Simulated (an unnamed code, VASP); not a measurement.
Two plane-wave programs on Ti3Sn

```
CELL_PARAMETERS angstrom
4.15693 0.00000 0.00000
0.00000 4.15693 0.00000
0.00000 0.00000 4.15693
ATOMIC_POSITIONS crystal
Ti 0.49610 0.49989 0.01265
Ti 0.49691 0.99094 0.51477
Ti 0.00204 0.50175 0.51378
Sn 0.99630 0.99663 0.01558
```

Alike in both runs: task single point; functional LDA; k mesh 4 × 4 × 4; occupations fermi-dirac, width 0.05 eV; no spin polarisation.

|  | VASP | unnamed code |
| --- | --- | --- |
| version | VASP 6.6.1 | unnamed code |
| potentials or method | VASP PAW LDA potentials, release 64 (Ti_sv, Sn_d) | plane waves, PAW |
| plane-wave cutoff (eV) | 520 | 420 |
| valence electrons in the cell | 50 | 50 |

|  | VASP | unnamed code | unnamed code less VASP |
| --- | --- | --- | --- |
| rms of the force components (eV/Å) | 0.073 | 0.073 | -0.0002 |

LDA's correlation is that of Perdew and Zunger in VASP and of Perdew and Wang (1992) in the unnamed code. Atom by atom the forces differ by 0.000 eV/Å (rms over components).

The k mesh is coarse, so the values compare programs but aren't converged.
